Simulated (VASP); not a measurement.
# PtSe2 (P-3m1) in VASP: further runs

Runs on PtSe2. Level: r2SCAN. Tasks: relaxation of the atoms, single point.

Program: VASP 6.6.1. These are calculated values, not measurements. Logs are shortened: lines on timing, memory, paths and dates and some standing lists are left out, and cuts for length are marked.

## 1. The cell of the first run

The structure is trigonal, space group P-3m1 (No. 164). Conventional cell: a = 3.606 Å, b = 3.606 Å, c = 5.647 Å, α = 90.00°, β = 90.00°, γ = 120.00°. Within 3.3 Å of Pt (site symmetry -3m) lie 6 Se at 2.47 Å. Within 3.4 Å of Se (site symmetry 3m) lie 3 Pt at 2.47 Å and 3 Se at 3.38 Å.

## 2. Relaxation of the atoms, r2SCAN (equal strain along all axes, cell held: -3.0 %)

POSCAR reads:

```
PtSe2
1.0
    3.6059578113      0.0000000000      0.0000000000
   -1.8029789056      3.1228510695      0.0000000000
    0.0000000000      0.0000000000      5.6471974523
Pt Se
1 2
Direct
    0.0000000000      0.0000000000      0.0000000000
    0.6666666667      0.3333333333      0.7640478329
    0.3333333333      0.6666666667      0.2359521671
```

INCAR.step1 reads:

```
PREC     = Accurate       # precision mode
ENCUT    = 520            # plane-wave cutoff, eV
ISMEAR   = 0              # smearing method
SIGMA    = 0.02           # smearing width, eV
LREAL    = False          # projectors in reciprocal space
LASPH    = True           # aspherical terms in the spheres
NELM     = 80             # most SCF steps
GGA      = PE             # functional
ALGO     = Normal         # electronic algorithm
EDIFF    = 1E-4           # SCF threshold, eV
LWAVE    = True           # write WAVECAR
LCHARG   = False          # write CHGCAR
KPAR     = 4
```

INCAR.step2 reads:

```
PREC     = Accurate       # precision mode
ENCUT    = 520            # plane-wave cutoff, eV
EDIFF    = 1E-6           # SCF threshold, eV
ISMEAR   = 0              # smearing method
SIGMA    = 0.02           # smearing width, eV
LREAL    = False          # projectors in reciprocal space
LASPH    = True           # aspherical terms in the spheres
NELM     = 80             # most SCF steps
ALGO     = Normal         # electronic algorithm
ISIF     = 2              # what is computed and relaxed
LWAVE    = False          # write WAVECAR
LCHARG   = False          # write CHGCAR
METAGGA  = R2SCAN         # meta-GGA
LMIXTAU  = True         
IBRION   = 2              # ionic algorithm
NSW      = 60             # ionic steps
EDIFFG   = -0.008         # ionic threshold
ISTART   = 1            
KPAR     = 4
```

KPOINTS reads:

```
regular mesh
0
Gamma
  12 12 6
```

Potentials or basis: VASP PAW PBE potentials, release 64 (Pt, Se).

Run with:

```
$ cat potpaw_PBE.64/Pt/POTCAR potpaw_PBE.64/Se/POTCAR > POTCAR
$ cp INCAR.step1 INCAR
$ mpirun -np 4 vasp_std > vasp.out
$ cp INCAR.step2 INCAR
$ mpirun -np 4 vasp_std > vasp.out
```

OUTCAR:

```text
PREC = Accurate
   ENCUT = 520
   EDIFF = 1E-6
   ISMEAR = 0
   LREAL = False
   LASPH = True
   NELM = 80
   ISIF = 2
   METAGGA = R2SCAN
   IBRION = 2
   NSW = 60
   EDIFFG = -0.008
   ISTART = 1

 ion  position               nearest neighbor table
   1  0.000  0.000  0.000-   2 2.47   3 2.47   3 2.47   2 2.47   2 2.47   3 2.47
   2  0.667  0.333  0.764-   1 2.47   1 2.47   1 2.47
   3  0.333  0.667  0.236-   1 2.47   1 2.47   1 2.47

  LATTYP: Found a hexagonal cell.
 ALAT       =     3.6059578113
 C/A-ratio  =     1.5660741883

  Lattice vectors:

 A1 = (   3.6059578113,   0.0000000000,   0.0000000000)
 A2 = (  -1.8029789056,   3.1228510695,   0.0000000000)
 A3 = (   0.0000000000,   0.0000000000,   5.6471974523)

Analysis of symmetry for initial positions (statically):
=====================================================================
 Subroutine PRICEL returns:
 Original cell was already a primitive cell.

 Routine SETGRP: Setting up the symmetry group for a
 hexagonal supercell.

 Subroutine GETGRP returns: Found 12 space group operations
 (whereof 12 operations were pure point group operations)
 out of a pool of 24 trial point group operations.

The static configuration has the point symmetry D_3d.

Analysis of symmetry for dynamics (positions and initial velocities):
=====================================================================
 Subroutine PRICEL returns:
 Original cell was already a primitive cell.

 Routine SETGRP: Setting up the symmetry group for a
 hexagonal supercell.

 Subroutine GETGRP returns: Found 12 space group operations
 (whereof 12 operations were pure point group operations)
 out of a pool of 24 trial point group operations.

The dynamic configuration has the point symmetry D_3d.

 Subroutine INISYM returns: Found 12 space group operations
 (whereof 12 operations are pure point group operations),
 and found     1 'primitive' translations

----------------------------------------------------------------------------------------

                                     Primitive cell

  volume of cell :      63.5924

  direct lattice vectors                    reciprocal lattice vectors
     3.605957811  0.000000000  0.000000000     0.277318830  0.160110101  0.000000000
    -1.802978906  3.122851069  0.000000000     0.000000000  0.320220202  0.000000000
     0.000000000  0.000000000  5.647197452     0.000000000  0.000000000  0.177078986

  length of vectors
     3.605957811  3.605957811  5.647197452     0.320220202  0.320220202  0.177078986

  position of ions in fractional coordinates (direct lattice)
     0.000000000  0.000000000  0.000000000
     0.666666667  0.333333333  0.764047833
     0.333333333  0.666666667  0.235952167

  ion indices of the primitive-cell ions
   primitive index   ion index
                 1           1
                 2           2
                 3           3

----------------------------------------------------------------------------------------

 KPOINTS: regular mesh

Automatic generation of k-mesh.
 Grid dimensions read from file:
 generate k-points for:   12   12    6

 Generating k-lattice:

  Cartesian coordinates                     Fractional coordinates (reciprocal lattice)
     0.023109902  0.013342508  0.000000000     0.083333333 -0.000000000  0.000000000
     0.000000000  0.026685017  0.000000000     0.000000000  0.083333333  0.000000000
     0.000000000  0.000000000  0.029513164     0.000000000  0.000000000  0.166666667

  Length of vectors
     0.026685017  0.026685017  0.029513164

  Shift w.r.t. Gamma in fractional coordinates (k-lattice)
     0.000000000  0.000000000  0.000000000

 Subroutine IBZKPT returns following result:
 ===========================================

 Found    100 irreducible k-points:

 Following reciprocal coordinates:
            Coordinates               Weight
  0.000000  0.000000  0.000000      1.000000
  0.083333  0.000000  0.000000      6.000000
  0.166667  0.000000  0.000000      6.000000
  0.250000  0.000000  0.000000      6.000000
  0.333333  0.000000  0.000000      6.000000
  0.416667  0.000000  0.000000      6.000000
[... 16 lines left out ...]
  0.166667  0.000000  0.166667      6.000000
  0.000000  0.166667  0.166667      6.000000
 [... further k-points ...]
   k-points           NKPTS =    100   k-points in BZ     NKDIM =    100   number of bands    NBANDS=     15
   number of dos      NEDOS =    301   number of ions     NIONS =      3
   total plane-waves  NPLWV =  32928
   dimension x,y,z NGX =    28 NGY =   28 NGZ =   42
   dimension x,y,z NGXF=    56 NGYF=   56 NGZF=   84
   ions per type =               1   2
   NGX,Y,Z   is equivalent  to a cutoff of  12.91, 12.91, 12.36 a.u.
   NGXF,Y,Z  is equivalent  to a cutoff of  25.82, 25.82, 24.73 a.u.
 SYSTEM =  unknown system
   PREC   = accura    normal or accurate (medium, high low for compatibility)
   ISTART =      1    job   : 0-new  1-cont  2-samecut
   ICHARG =      0    charge: 1-file 2-atom 10-const
   ISPIN  =      1    spin polarized calculation?
   LNONCOLLINEAR =      F non collinear calculations
   LSORBIT =      F    spin-orbit coupling
   LASPH  =      T    aspherical Exc in radial PAW
   ENCUT  =  520.0 eV  38.22 Ry    6.18 a.u.   6.70  6.70 10.50*2*pi/ulx,y,z
   NELM   =     80;   NELMIN=  2; NELMDL=  0     # of ELM steps
   EDIFF  = 0.1E-05   stopping-criterion for ELM
   LREAL  =      F    real-space projection
   EDIFFG = -.8E-02   stopping-criterion for IOM
   NSW    =     60    number of steps for IOM
   IBRION =      2    ionic relax: 0-MD 1-quasi-New 2-CG
   NFREE  =      1    steps in history (QN), initial steepest desc. (CG)
   ISIF   =      2    stress and relaxation
   ISYM   =      2    0-nonsym 1-usesym 2-fastsym
   POTIM  = 0.5000    time-step for ionic-motion
   TEBEG  =    0.0;   TEEND  =   0.0 temperature during run
   PSTRESS=    0.0 pullay stress
   NELECT =      22.0000    total number of electrons
   NUPDOWN=      -1.0000    fix difference up-down
   EMIN   =  10.00;   EMAX   =-10.00  energy-range for DOS
   EFERMI =   0.00;   METHOD = LEGACY
   ISMEAR =     0;   SIGMA  =   0.02  broadening in eV -4-tet -1-fermi 0-gaus
   EFERMI_NEDOS =   21; number of points for ismear=-14 and -15
   IALGO  =     38    algorithm
   IMIX   =      4    mixing-type and parameters
     AMIX     =   0.40;   BMIX     =  1.00
     AMIX_MAG =   1.60;   BMIX_MAG =  1.00
  volume/ion in A,a.u.               =      21.20       143.05
  Fermi-wavevector in a.u.,A,eV,Ry     =   1.149249  2.171766 17.970208  1.320773
  Thomas-Fermi vector in A             =   2.285920
   LORBIT       =      0    0 simple, 1 ext, 2 COOP (PROOUT), +10 PAW based schemes
   METAGGA = R2SCAN    functional components
   LHFCALC =     F    Hartree Fock is set to
   AEXX    =    0.0000 exact exchange contribution
   IVDW    =     0    specifies the selected vdW correction
   LEPSILON=     F    determine dielectric tensor
   LRPA    =     F    only Hartree local field effects (RPA)
 conjugate gradient relaxation of ions
 non-spin polarized calculation
 Gauss-broadening in eV      SIGMA  =   0.02
  energy-cutoff  :      520.00
  volume of cell :       63.59
 maximum number of plane-waves:      1743
 NGX is ok and might be reduce to    28

--------------------------------------- Ionic step        1  -------------------------------------------

 number of electron      21.9999999 magnetization

 Free energy of the ion-electron system (eV)
  ---------------------------------------------------
  ext. energy  EPLUGINS =         0.00000000
  ---------------------------------------------------
  free energy    TOTEN  =       -81.38394530 eV

  energy without entropy =      -81.38394530  energy(sigma->0) =      -81.38394530

------------------------ aborting loop because EDIFF is reached ----------------------------------------

  FORCE on cell =-STRESS in cart. coord.  units (eV):
  Direction    XX          YY          ZZ          XY          YZ          ZX
  --------------------------------------------------------------------------------------
  -------------------------------------------------------------------------------------
  Total        3.8191730      3.8191730      1.8430376      0.0000000      0.0000000     -0.0000000
  in kB       96.2221430     96.2221430     46.4344060      0.0000000      0.0000000     -0.0000000
  external PRESSURE =      79.6262307 kB  Pullay stress =       0.0000000 kB
[... 59 lines left out ...]
  energy  without entropy=      -81.3974846510  energy(sigma->0) =      -81.39748465

--------------------------------------- Ionic step        3  -------------------------------------------

 number of electron      21.9999999 magnetization

 Free energy of the ion-electron system (eV)
  ---------------------------------------------------
  ext. energy  EPLUGINS =         0.00000000
  ---------------------------------------------------
  free energy    TOTEN  =       -81.39903292 eV

  energy without entropy =      -81.39903292  energy(sigma->0) =      -81.39903292

 E-fermi :   5.5705     XC(G=0): -10.9407

 val. band max:        5.4788831873   @ k =   0.0000   0.0000   0.0000
 cond. band min:       5.9000513764   @ k =   0.0000   0.2500   0.3333
 fundamental gap:      0.4211681891
 Fermi energy:         5.5705266998

 k-point     1 :       0.0000    0.0000    0.0000
  band No.  band energies     occupation
      1     -10.3060      2.00000
      2      -8.0311      2.00000
      3      -1.6364      2.00000
      4      -0.6705      2.00000
      5      -0.6705      2.00000
      6       1.5500      2.00000
      7       1.5500      2.00000
      8       2.7749      2.00000
      9       4.9084      2.00000
     10       4.9084      2.00000
     11       5.4789      2.00000
     12       7.7158      0.00000
     13       7.7158      0.00000
     14      10.6161      0.00000
     15      10.6682      0.00000
[... 397 lines left out ...]
 k-point    24 :       0.0000    0.1667    0.1667
  band No.  band energies     occupation
      1      -9.9095      2.00000
      2      -8.1727      2.00000
      3      -1.2013      2.00000
      4      -0.5072      2.00000
      5      -0.4955      2.00000
      6       0.9921      2.00000
      7       1.3883      2.00000
      8       2.3593      2.00000
      9       3.9749      2.00000
     10       4.8540      2.00000
     11       5.4015      2.00000
     12       6.7404      0.00000
     13       7.3430      0.00000
     14      11.4742      0.00000
     15      12.1417      0.00000

 [... further k-points ...]

------------------------ aborting loop because EDIFF is reached ----------------------------------------

  FORCE on cell =-STRESS in cart. coord.  units (eV):
  Direction    XX          YY          ZZ          XY          YZ          ZX
  --------------------------------------------------------------------------------------
  -------------------------------------------------------------------------------------
  Total        2.9357109      2.9357109      0.7112480      0.0000000      0.0000000      0.0000000
  in kB       73.9637605     73.9637605     17.9195348      0.0000000      0.0000000      0.0000000
  external PRESSURE =      55.2823519 kB  Pullay stress =       0.0000000 kB
[... 18 lines left out ...]
  FREE ENERGIE OF THE ION-ELECTRON SYSTEM (eV)
  ---------------------------------------------------
  free  energy   TOTEN  =       -81.3990329182 eV

  energy  without entropy=      -81.3990329182  energy(sigma->0) =      -81.39903292

 reached required accuracy - stopping structural energy minimisation
```

It took 3.5 min on 4 MPI ranks of Intel Xeon Platinum 8488C (Sapphire Rapids), shared host; peak memory 0.25 GiB.

Results:

```yaml
Free_energy: -81.3990 eV
Energy_gained_by_relaxing: 5.0 meV/atom
Ionic_steps: 3
Pressure_after_relaxing: 5.5 GPa
Largest_force_after_relaxing: 0.006 eV/Å
Band_gap_on_the_k_mesh: 0.42 eV (least direct gap 0.80 eV)
```

Forces in eV/Å, atoms in the order of the input:
```
Pt   0.000  0.000  0.000
Se   0.000  0.000  0.006
Se   0.000  0.000 -0.006
```

Step by step:
| step | energy change (eV) | largest force (eV/Å) | pressure (GPa) |
| --- | --- | --- | --- |
| 1 | 0.0000 | 0.4634 | 7.96 |
| 2 | -0.0135 | 0.1476 | 6.32 |
| 3 | -0.0151 | 0.0061 | 5.53 |

Final structure:
```
CELL_PARAMETERS angstrom
3.60596 0.00000 0.00000
-1.80298 3.12285 0.00000
0.00000 0.00000 5.64720
ATOMIC_POSITIONS crystal
Pt 0.00000 0.00000 0.00000
Se 0.66667 0.33333 0.75809
Se 0.33333 0.66667 0.24191
```

Caveat: the cell differs from its parent crystal (equal strain along all axes, cell held: -3.0 %); the PAW data sets were made with another functional, which shifts forces and pressure a little; spin-orbit coupling is left out, which moves the levels of the heavy elements. A k mesh can miss the band edges.

## 3. Single point, r2SCAN

This run uses another cell than the first one, of 20.28 Å³/atom.

POSCAR reads:

```
PtSe2
1.0
    3.7296194949      0.0000000000      0.0000000000
   -1.8648097475      3.2299452290      0.0000000000
    0.0000000000      0.0000000000      5.0501258700
Pt Se
1 2
Direct
    0.0000000000      0.0000000000      0.0000000000
    0.6666666667      0.3333333333      0.7447027539
    0.3333333333      0.6666666667      0.2552972461
```

INCAR.step1 reads:

```
  ALGO = Normal
  EDIFF = 1E-4
  ENCUT = 520
  GGA = PE
  ISMEAR = 0
  LASPH = T
  LCHARG = F
  LREAL = F
  LWAVE = T
  NBANDS = 18
  NELM = 60
  PREC = Accurate
  SIGMA = 0.02
```

INCAR.step2 reads:

```
  ALGO = Normal
  EDIFF = 1E-6
  ENCUT = 520
  ISIF = 2
  ISMEAR = 0
  ISTART = 1
  LASPH = T
  LCHARG = T
  LELF = T
  LMIXTAU = T
  LREAL = F
  LVHAR = T
  LWAVE = F
  METAGGA = R2SCAN
  NBANDS = 18
  NELM = 60
  PREC = Accurate
  SIGMA = 0.02
```

KPOINTS reads:

```
k-points
0
Gamma
  12 12 6
```

Potentials or basis: VASP PAW PBE potentials, release 64 (Pt, Se).

Run with:

```
$ cat potpaw_PBE.64/Pt/POTCAR potpaw_PBE.64/Se/POTCAR > POTCAR
$ cp INCAR.step1 INCAR
$ mpirun -np 1 vasp_std > vasp.out
$ cp INCAR.step2 INCAR
$ mpirun -np 1 vasp_std > vasp.out
```

It took 6.6 min on 1 thread of Oxide Virtual Turin-like, shared host; peak memory 0.22 GiB.

Results (log left out):

```
Free energy            : -81.4348 eV
Pressure               : 3.1 GPa
Largest force          : 0.015 eV/Å
Band gap on the k mesh : zero (bands 11 and 12 overlap by 0.39 eV)
```

Forces in eV/Å, atoms in the order of the input:
```
Pt   0.000  0.000  0.000
Se   0.000  0.000 -0.015
Se   0.000  0.000  0.015
```

Stress tensor (GPa, compression positive):
```
3.11 0.00 0.00
0.00 3.11 0.00
0.00 0.00 3.00
```

Levels at points of the mesh, in eV from the Fermi level:
| k point | band 8 | band 9 | band 10 | band 11 | band 12 | band 13 | band 14 | band 15 |
| --- | --- | --- | --- | --- | --- | --- | --- | --- |
| (0.00, 0.00, 0.00) | -2.90 | -1.26 | -1.26 | 0.33 | 1.28 | 1.28 | 3.89 | 4.58 |
| (0.50, 0.00, 0.00) | -3.80 | -3.80 | -3.70 | -3.22 | 0.57 | 2.29 | 5.01 | 6.23 |
| (0.00, 0.00, 0.50) | -3.18 | -1.91 | -1.76 | -1.76 | 2.22 | 2.22 | 5.16 | 6.68 |
| (0.50, 0.00, 0.50) | -3.81 | -3.50 | -3.00 | -1.54 | 0.81 | 1.52 | 4.74 | 5.07 |

Caveat: the cell stands under pressure; the PAW data sets were made with another functional, which shifts forces and pressure a little; spin-orbit coupling is left out, which moves the levels of the heavy elements.

(Continued in part 2 of 3.)

The gap in the log of VASP goes by the Fermi energy; the results here count the filled bands.